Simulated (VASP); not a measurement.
# Ta6H in VASP: further runs

The runs below take Ta6H through single point, with PBE.

Everything below comes from runs of VASP 6.6.1. Logs are shortened: lines on timing, memory, paths and dates and some standing lists are left out, and cuts for length are marked.

## (1) The cell of the first run

The cell holds a slab with vacuum, 7 atoms: a = 4.694 Å, b = 4.694 Å, c = 19.988 Å, α = 90.00°, β = 90.00°, γ = 120.00°.

## (2) Single point, PBE

Contents of INCAR:

```
PREC = Accurate ; ENCUT = 520
EDIFF = 1E-7 ; ISMEAR = 0
SIGMA = 0.1 ; LREAL = F
LASPH = T ; NELM = 100
ALGO = Normal ; ISIF = 2
LWAVE = F ; LCHARG = F
LDIPOL = T ; IDIPOL = 3
DIPOL = 0.5 0.5 0.343 ; GGA = PE
NBANDS = 42
```

Contents of KPOINTS:

```
regular mesh
0
Gamma
  6 6 1
```

Contents of POSCAR:

```
Ta6H
1.0
    4.6937283341      0.0000000000      0.0000000000
   -2.3468641670      4.0648879758      0.0000000000
    0.0000000000      0.0000000000     19.9881921123
Ta H
6 1
Direct
    0.6666666667      0.3333333333      0.2001181486
    0.3333333333      0.6666666667      0.2480516124
    0.0000000000      0.0000000000      0.2959850763
    0.6666666667      0.3333333333      0.3401842451
    0.3333333333      0.6666666667      0.3819724402
    0.0000000000      0.0000000000      0.4246603227
    0.0000000000      0.8888888889      0.5118041820
```

Potentials or basis: VASP PAW PBE potentials, release 64 (Ta_pv, H).

Run with:

```sh
> cat potpaw_PBE.64/Ta_pv/POTCAR potpaw_PBE.64/H/POTCAR > POTCAR
> mpirun -np 1 vasp_std > vasp.out
```

OUTCAR:

```text
PREC = Accurate
   ENCUT = 520
   EDIFF = 1E-7
   ISMEAR = 0
   LREAL = F
   LASPH = T
   NELM = 100
   ISIF = 2
   GGA = PE

 ion  position               nearest neighbor table
   1  0.667  0.333  0.200-   4 2.80   2 2.87   2 2.87   2 2.87   3 3.32   3 3.32   3 3.32
   2  0.333  0.667  0.248-   5 2.68   1 2.87   1 2.87   3 2.87   1 2.87   3 2.87   3 2.87   4 3.28
                             4 3.28   4 3.28
   3  0.000  0.000  0.296-   6 2.57   4 2.85   4 2.85   4 2.85   2 2.87   2 2.87   2 2.87   5 3.21
                             5 3.21   5 3.21   1 3.32   1 3.32   1 3.32
   4  0.667  0.333  0.340-   1 2.80   5 2.84   5 2.84   5 2.84   3 2.85   3 2.85   3 2.85   6 3.19
                             6 3.19   6 3.19   2 3.28   2 3.28   2 3.28
   5  0.333  0.667  0.382-   2 2.68   4 2.84   4 2.84   4 2.84   6 2.84   6 2.84   6 2.84   3 3.21
                             3 3.21   3 3.21
   6  0.000  0.000  0.425-   7 1.82   3 2.57   5 2.84   5 2.84   5 2.84   4 3.19   4 3.19   4 3.19

   7  0.000  0.889  0.512-   6 1.82

  LATTYP: Found a hexagonal cell.
 ALAT       =     4.6937283341
 C/A-ratio  =     4.2584893478

  Lattice vectors:

 A1 = (   4.6937283341,   0.0000000000,   0.0000000000)
 A2 = (  -2.3468641670,   4.0648879758,   0.0000000000)
 A3 = (   0.0000000000,   0.0000000000,  19.9881921123)

Analysis of symmetry for initial positions (statically):
=====================================================================
 Subroutine PRICEL returns:
 Original cell was already a primitive cell.

 Routine SETGRP: Setting up the symmetry group for a
 hexagonal supercell.

 Subroutine GETGRP returns: Found  1 space group operations
 (whereof  1 operations were pure point group operations)
 out of a pool of 24 trial point group operations.

The static configuration has the point symmetry C_1 .

Analysis of symmetry for dynamics (positions and initial velocities):
=====================================================================
 Subroutine PRICEL returns:
 Original cell was already a primitive cell.

 Routine SETGRP: Setting up the symmetry group for a
 hexagonal supercell.

 Subroutine GETGRP returns: Found  1 space group operations
 (whereof  1 operations were pure point group operations)
 out of a pool of 24 trial point group operations.

The dynamic configuration has the point symmetry C_1 .

 Subroutine INISYM returns: Found  1 space group operations
 (whereof  1 operations are pure point group operations),
[... 110 lines left out ...]
   TEBEG  =    0.0;   TEEND  =   0.0 temperature during run
   PSTRESS=    0.0 pullay stress
   NELECT =      67.0000    total number of electrons
   NUPDOWN=      -1.0000    fix difference up-down
   EMIN   =  10.00;   EMAX   =-10.00  energy-range for DOS
   EFERMI =   0.00;   METHOD = LEGACY
   ISMEAR =     0;   SIGMA  =   0.10  broadening in eV -4-tet -1-fermi 0-gaus
   EFERMI_NEDOS =   21; number of points for ismear=-14 and -15
   IALGO  =     38    algorithm
   IMIX   =      4    mixing-type and parameters
     AMIX     =   0.40;   BMIX     =  1.00
     AMIX_MAG =   1.60;   BMIX_MAG =  1.00
  volume/ion in A,a.u.               =      54.48       367.65
  Fermi-wavevector in a.u.,A,eV,Ry     =   0.916895  1.732681 11.438377  0.840697
  Thomas-Fermi vector in A             =   2.041803
   LORBIT       =      0    0 simple, 1 ext, 2 COOP (PROOUT), +10 PAW based schemes
   GGA     = PE    functional components
   LHFCALC =     F    Hartree Fock is set to
   AEXX    =    0.0000 exact exchange contribution
   IVDW    =     0    specifies the selected vdW correction
   LEPSILON=     F    determine dielectric tensor
   LRPA    =     F    only Hartree local field effects (RPA)
 non-spin polarized calculation
 Gauss-broadening in eV      SIGMA  =   0.10
  energy-cutoff  :      520.00
  volume of cell :      381.36
 maximum number of plane-waves:     10285
   NGX = 17   NGY = 17   NGZ = 75

 dipolmoment           0.000000      0.000000     -0.640477 electrons x Angstroem

 number of electron      66.9999992 magnetization

 dipolmoment           0.000000      0.000000      0.232910 electrons x Angstroem

 Free energy of the ion-electron system (eV)
  ---------------------------------------------------
  ext. energy  EPLUGINS =         0.00000000
  ---------------------------------------------------
  free energy    TOTEN  =       -67.32260169 eV

  energy without entropy =      -67.27803139  energy(sigma->0) =      -67.30031654

 E-fermi :  -1.5420     XC(G=0):  -4.8020

 val. band max:       -1.5492994709   @ k =   0.5000   0.3333   0.0000
 cond. band min:      -1.5361075692   @ k =  -0.3333   0.5000   0.0000
 fundamental gap:      0.0131919016
 Fermi energy:        -1.5420108160

 k-point     1 :       0.0000    0.0000    0.0000
  band No.  band energies     occupation
      1     -36.1984      2.00000
      2     -36.0576      2.00000
      3     -35.9312      2.00000
      4     -35.9217      2.00000
      5     -35.7664      2.00000
      6     -35.7578      2.00000
[... 889 lines left out ...]
     41       0.0299      0.00000
     42       0.7210      0.00000

------------------------ aborting loop because EDIFF is reached ----------------------------------------

 vacuum level on the upper side and lower side of the slab       (xc-potential included)         1.006        -1.186

  FORCE on cell =-STRESS in cart. coord.  units (eV):
  Direction    XX          YY          ZZ          XY          YZ          ZX
  --------------------------------------------------------------------------------------
  -------------------------------------------------------------------------------------
  Total       -4.3363365     -3.9755405     -1.5433786      0.0677753     -0.4325595      0.4618135
  in kB      -18.2176984    -16.7019322     -6.4839999      0.2847359     -1.8172570      1.9401581
  external PRESSURE =     -13.8012101 kB  Pullay stress =       0.0000000 kB

 VOLUME and BASIS-vectors are now :
 -----------------------------------------------------------------------------
  energy-cutoff  :      520.00
  volume of cell :      381.36
      direct lattice vectors                 reciprocal lattice vectors
     4.693728334  0.000000000  0.000000000     0.213050251  0.123004620  0.000000000
    -2.346864167  4.064887976  0.000000000     0.000000000  0.246009240  0.000000000
     0.000000000  0.000000000 19.988192112     0.000000000  0.000000000  0.050029537

 POSITION                                       TOTAL-FORCE (eV/Angst)
 -----------------------------------------------------------------------------------
      2.34686      1.35496      4.00000        -0.042677      0.060801      1.968504
     -0.00000      2.70993      4.95810        -0.032285      0.042148     -0.330607
      0.00000      0.00000      5.91621         0.106074     -0.074934     -2.358199
      2.34686      1.35496      6.79967        -0.163324      0.104649     -0.070370
     -0.00000      2.70993      7.63494        -0.154705      0.255031      0.049850
      0.00000      0.00000      8.48819         0.274662     -0.497116      0.730478
     -2.08610      3.61323     10.23004         0.012256      0.109421      0.010344
 -----------------------------------------------------------------------------------
    total drift:                                0.000002     -0.000020      0.000062

  FREE ENERGIE OF THE ION-ELECTRON SYSTEM (eV)
  ---------------------------------------------------
  free  energy   TOTEN  =       -67.3226016929 eV

  energy  without entropy=      -67.2780313938  energy(sigma->0) =      -67.30031654

 vacuum level on the upper side and lower side of the slab         4.072         1.827
```

OSZICAR:

```text
N       E                     dE             d eps       ncg     rms          rms(c)
DAV:   1     0.496198923487E+03    0.49620E+03   -0.36390E+04  2176   0.133E+03
DAV:   2    -0.469451617884E+02   -0.54314E+03   -0.53140E+03  2016   0.342E+02
DAV:   3    -0.724354416092E+02   -0.25490E+02   -0.24489E+02  1994   0.639E+01
[... 25 lines left out ...]
DAV:  29    -0.673225984115E+02   -0.51346E-05   -0.18963E-07  1396   0.212E-03    0.459E-04
DAV:  30    -0.673226004965E+02   -0.20850E-05   -0.81327E-08  1232   0.117E-03    0.294E-04
DAV:  31    -0.673226014353E+02   -0.93879E-06   -0.56555E-08  1280   0.102E-03    0.148E-04
DAV:  32    -0.673226016451E+02   -0.20976E-06   -0.17639E-08  1226   0.508E-04    0.815E-05
DAV:  33    -0.673226016929E+02   -0.47867E-07   -0.85524E-09  1152   0.291E-04
   1 F= -.67322602E+02 E0= -.67300317E+02  d E =-.445703E-01
```

stdout:

```text
POSCAR found type information on POSCAR TaH
 POSCAR found :  2 types and       7 ions
 scaLAPACK will be used
 LDA part: xc-table for (Slater+PW92), standard interpolation
 POSCAR, INCAR and KPOINTS ok, starting setup
 FFT: planning ... GRIDC
 FFT: planning ... GRID_SOFT
 FFT: planning ... GRID
 WAVECAR not read
 entering main loop
```

Wall time 17 min (1 thread of Intel Xeon Platinum 8175M at 2.50GHz (Skylake/Cascade Lake), shared host); peak memory 0.6 GiB.

What came out:

- Free energy: -67.3226 eV
- Largest force: 2.362 eV/Å
- Band gap on the k mesh: zero (an odd number of electrons rules out a gap without spin polarisation)

Forces in eV/Å, atoms in the order of the input:
```
Ta  -0.043  0.061  1.969
Ta  -0.032  0.042 -0.331
Ta   0.106 -0.075 -2.358
Ta  -0.163  0.105 -0.070
Ta  -0.155  0.255  0.050
Ta   0.275 -0.497  0.730
H    0.012  0.109  0.010
```

Caveat: spin-orbit coupling is left out, which moves the levels of the heavy elements.

## (3) Single point, PBE

Contents of INCAR:

```
  PREC = Accurate
  ENCUT = 520
  EDIFF = 1E-6
  ISMEAR = 0
  SIGMA = 0.1
  LREAL = F
  LASPH = T
  NELM = 100
  ALGO = Normal
  ISIF = 2
  LWAVE = F
  LCHARG = T
  LDIPOL = T
  IDIPOL = 3
  DIPOL = 0.5 0.5 0.338
  GGA = PE
  LELF = T
  LVHAR = T
  LVACPOTAV = T
  NBANDS = 42
```

Contents of KPOINTS:

```
Automatic mesh
0
Gamma
  6 6 1
```

POSCAR: that of step 2 with these lines changed.

```diff
@@ -14,2 +14,2 @@
     0.0000000000      0.0000000000      0.4246603227
-    0.0000000000      0.8888888889      0.5118041820
+    0.2222222222      0.6666666667      0.4725700501
```

Potentials or basis: VASP PAW PBE potentials, release 64 (Ta_pv, H).

Run with:

```sh
> cat potpaw_PBE.64/Ta_pv/POTCAR potpaw_PBE.64/H/POTCAR > POTCAR
> mpirun -np 1 vasp_std > vasp.out
```

Run time: 21 min. Hardware: 1 thread of Intel Xeon Platinum 8175M at 2.50GHz (Skylake/Cascade Lake), shared host; peak memory 0.6 GiB.

Results (log left out):

```yaml
Free_energy: -67.8595 eV
Largest_force: 1.699 eV/Å
Band_gap_on_the_k_mesh: zero (an odd number of electrons rules out a gap without spin polarisation)
```

Forces on the atoms (eV/Å):
```
Ta   0.088  0.006  1.696
Ta  -0.044  0.014 -0.589
Ta  -0.032  0.010 -1.491
Ta  -0.008 -0.041 -0.353
Ta  -0.086  0.055  0.476
Ta   0.496 -0.240  0.248
H   -0.412  0.196  0.012
```

Levels at points of the mesh, in eV from the Fermi level:
```tsv
k point	band 31	band 32	band 33	band 34	band 35	band 36
(0.00, 0.00, 0.00)	-0.86	-0.53	-0.37	-0.30	0.16	0.29
(0.50, 0.00, 0.00)	-0.86	-0.71	-0.24	0.11	0.23	0.76
(0.00, 0.50, 0.00)	-0.85	-0.73	-0.24	0.07	0.22	0.73
(0.50, 0.50, 0.00)	-0.84	-0.72	-0.23	0.01	0.22	0.68
```

Caveat: spin-orbit coupling is left out, which moves the levels of the heavy elements.

## (4) Single point, PBE

Contents of INCAR:

```
SYSTEM = Ta6H
ALGO = Normal ; DIPOL = 0.5 0.5 0.332
EDIFF = 1E-6 ; ENCUT = 520
GGA = PE ; IDIPOL = 3
ISIF = 2 ; ISMEAR = 0
LASPH = .True. ; LCHARG = .False.
LDIPOL = .True. ; LREAL = .False.
LWAVE = .False. ; NBANDS = 42
NELM = 80 ; PREC = Accurate
SIGMA = 0.1
```

Contents of KPOINTS:

```
k-points
0
Gamma
  6 6 1
  0 0 0
```

POSCAR: that of step 3 with these lines changed.

```diff
@@ -14,2 +14,2 @@
     0.0000000000      0.0000000000      0.4246603227
-    0.2222222222      0.6666666667      0.4725700501
+    0.6666666667      0.2222222222      0.4348411443
```

Potentials or basis: VASP PAW PBE potentials, release 64 (Ta_pv, H).

Run with:

```sh
> cat potpaw_PBE.64/Ta_pv/POTCAR potpaw_PBE.64/H/POTCAR > POTCAR
> mpirun -np 1 vasp_std > vasp.out
```

OUTCAR:

```text
SYSTEM = Ta6H
   EDIFF = 1E-6
   ENCUT = 520
   GGA = PE
   ISIF = 2
   ISMEAR = 0
   LASPH = .True.
   LREAL = .False.
   NELM = 80
   PREC = Accurate

 ion  position               nearest neighbor table
   1  0.667  0.333  0.200-   4 2.80   2 2.87   2 2.87   2 2.87   3 3.32   3 3.32   3 3.32
   2  0.333  0.667  0.248-   5 2.68   1 2.87   1 2.87   3 2.87   1 2.87   3 2.87   3 2.87   4 3.28
                             4 3.28   4 3.28
   3  0.000  0.000  0.296-   6 2.57   4 2.85   4 2.85   4 2.85   2 2.87   2 2.87   2 2.87   5 3.21
                             5 3.21   5 3.21   1 3.32   1 3.32   1 3.32
   4  0.667  0.333  0.340-   7 1.96   1 2.80   5 2.84   5 2.84   5 2.84   3 2.85   3 2.85   3 2.85
                             6 3.19   6 3.19   6 3.19   2 3.28   2 3.28   2 3.28
   5  0.333  0.667  0.382-   2 2.68   4 2.84   4 2.84   4 2.84   6 2.84   6 2.84   6 2.84   3 3.21
                             3 3.21   3 3.21
   6  0.000  0.000  0.425-   3 2.57   5 2.84   5 2.84   5 2.84   4 3.19   4 3.19   4 3.19
   7  0.667  0.222  0.435-   4 1.96

  LATTYP: Found a hexagonal cell.
 ALAT       =     4.6937283341
 C/A-ratio  =     4.2584893478

  Lattice vectors:

[... 199 lines left out ...]
      4     -35.1400      2.00000
      5     -35.0807      2.00000
      6     -35.0345      2.00000
[... 889 lines left out ...]
     41       1.1204      0.00000
     42       1.1960      0.00000

------------------------ aborting loop because EDIFF is reached ----------------------------------------

 vacuum level on the upper side and lower side of the slab       (xc-potential included)        -0.020        -0.164

  FORCE on cell =-STRESS in cart. coord.  units (eV):
  Direction    XX          YY          ZZ          XY          YZ          ZX
  --------------------------------------------------------------------------------------
  -------------------------------------------------------------------------------------
  Total       -4.3171737     -4.8645540     -2.4657603     -0.1970373     -0.2321567     -0.0695644
  in kB      -18.1371925    -20.4368317    -10.3590848     -0.8277879     -0.9753305     -0.2922522
  external PRESSURE =     -16.3110364 kB  Pullay stress =       0.0000000 kB

 VOLUME and BASIS-vectors are now :
 -----------------------------------------------------------------------------
  energy-cutoff  :      520.00
  volume of cell :      381.36
      direct lattice vectors                 reciprocal lattice vectors
     4.693728334  0.000000000  0.000000000     0.213050251  0.123004620  0.000000000
    -2.346864167  4.064887976  0.000000000     0.000000000  0.246009240  0.000000000
     0.000000000  0.000000000 19.988192112     0.000000000  0.000000000  0.050029537

 POSITION                                       TOTAL-FORCE (eV/Angst)
 -----------------------------------------------------------------------------------
      2.34686      1.35496      4.00000         0.008896     -0.077288      1.632102
     -0.00000      2.70993      4.95810         0.016528     -0.084114     -0.119882
      0.00000      0.00000      5.91621         0.011542     -0.023780     -1.970079
      2.34686      1.35496      6.79967        -0.085588      0.301649      0.197191
     -0.00000      2.70993      7.63494         0.169950      0.274476      0.290472
      0.00000      0.00000      8.48819        -0.411857      0.560299     -0.027174
      2.60763      0.90331      8.69169         0.290529     -0.951241     -0.002631
 -----------------------------------------------------------------------------------
    total drift:                               -0.000004      0.000012      0.000426

  FREE ENERGIE OF THE ION-ELECTRON SYSTEM (eV)
  ---------------------------------------------------
  free  energy   TOTEN  =       -67.5867313701 eV

  energy  without entropy=      -67.5492819815  energy(sigma->0) =      -67.56800668

 vacuum level on the upper side and lower side of the slab         2.777         2.600
```

It took 22 min on 1 thread of Intel Xeon Platinum 8175M at 2.50GHz (Skylake/Cascade Lake), shared host; peak memory 0.6 GiB.

What came out:

```yaml
Free_energy: -67.5867 eV
Largest_force: 1.970 eV/Å
Band_gap_on_the_k_mesh: zero (an odd number of electrons rules out a gap without spin polarisation)
```

Forces in eV/Å, atoms in the order of the input:
```
Ta   0.009 -0.077  1.632
Ta   0.017 -0.084 -0.120
Ta   0.012 -0.024 -1.970
Ta  -0.086  0.302  0.197
Ta   0.170  0.274  0.290
Ta  -0.412  0.560 -0.027
H    0.291 -0.951 -0.003
```

Levels at points of the mesh, in eV from the Fermi level:
```csv
k point,band 29,band 30,band 31,band 32,band 33,band 34,band 35,band 36,band 37,band 38
"(0.00, 0.00, 0.00)",-1.20,-1.17,-1.04,-0.44,-0.41,-0.07,0.12,0.22,0.23,1.63
"(0.50, 0.00, 0.00)",-1.52,-1.02,-0.98,-0.70,-0.31,-0.01,0.21,0.79,0.82,1.14
"(0.00, 0.50, 0.00)",-1.53,-0.99,-0.97,-0.62,-0.30,0.07,0.22,0.81,0.92,1.14
"(0.50, 0.50, 0.00)",-1.57,-1.01,-0.97,-0.83,-0.28,-0.06,0.20,0.80,0.81,1.14
```

Caveat: spin-orbit coupling is left out, which moves the levels of the heavy elements.

## (5) Single point, PBE

Contents of INCAR:

```
SYSTEM = Ta6H
PREC = Accurate
ENCUT = 520
EDIFF = 1E-6
ISMEAR = 0
SIGMA = 0.1
LREAL = .False.
LASPH = .True.
NELM = 100
ALGO = Normal
ISIF = 2
LWAVE = .False.
LCHARG = .True.
LDIPOL = .True.
IDIPOL = 3
DIPOL = 0.5 0.5 0.339
GGA = PE
LELF = .True.
LVHAR = .True.
LVACPOTAV = .True.
NBANDS = 42
```

Contents of KPOINTS:

```
Automatic mesh
0
Gamma
  6 6 1
  0 0 0
```

POSCAR: that of step 4 with these lines changed.

```diff
@@ -14,2 +14,2 @@
     0.0000000000      0.0000000000      0.4246603227
-    0.6666666667      0.2222222222      0.4348411443
+    0.2222222222      0.8888888889      0.4826422221
```

Run with:

```sh
> cat potpaw_PBE.64/Ta_pv/POTCAR potpaw_PBE.64/H/POTCAR > POTCAR
> mpirun -np 1 vasp_std > vasp.out
```

Run time: 22 min. Hardware: 1 thread of Intel Xeon Platinum 8175M at 2.50GHz (Skylake/Cascade Lake), shared host; peak memory 0.6 GiB.

It converged, with:

```yaml
Free_energy: -67.6123 eV
Largest_force: 2.045 eV/Å
Band_gap_on_the_k_mesh: zero (an odd number of electrons rules out a gap without spin polarisation)
```

Forces in eV/Å, atoms in the order of the input:
```
Ta   0.054 -0.041  1.799
Ta  -0.032  0.008 -0.341
Ta   0.006 -0.022 -2.045
Ta  -0.240  0.272 -0.373
Ta  -0.733  0.374  1.122
Ta  -0.145  0.165 -0.169
H    1.090 -0.756  0.008
```

Levels at points of the mesh, in eV from the Fermi level:
```
           k point  band 31  band 32  band 33  band 34  band 35  band 36  band 37  band 38
(0.00, 0.00, 0.00)    -0.82    -0.63    -0.33    -0.27     0.20     0.31     0.33     1.32
(0.50, 0.00, 0.00)    -0.86    -0.71    -0.25     0.06     0.28     0.76     0.97     1.13
(0.00, 0.50, 0.00)    -0.86    -0.69    -0.27     0.01     0.29     0.65     1.00     1.11
(0.50, 0.50, 0.00)    -0.83    -0.72    -0.20    -0.06     0.32     0.61     1.12     1.22
```

Caveat: spin-orbit coupling is left out, which moves the levels of the heavy elements.

## (6) The runs side by side

```tsv
cell	gap on the mesh (eV)	largest force (eV/Å)
as given, atomic positions A	none	2.36
as given, atomic positions B	none	1.70
as given, atomic positions C	none	1.97
as given, atomic positions D	none	2.05
```

Alike in all rows: task single point; level PBE; potentials or basis VASP PAW PBE potentials, release 64 (Ta_pv, H); no spin polarisation; k mesh 6 × 6 × 1; cutoff (eV) 520; smearing gaussian 0.1 eV.

Caveats: spin-orbit coupling is left out, which moves the levels of the heavy elements.

Total energies depend on the potentials used, so only differences within one code and one set of settings carry meaning.

The gap in the log of VASP goes by the Fermi energy; the results here count the filled bands.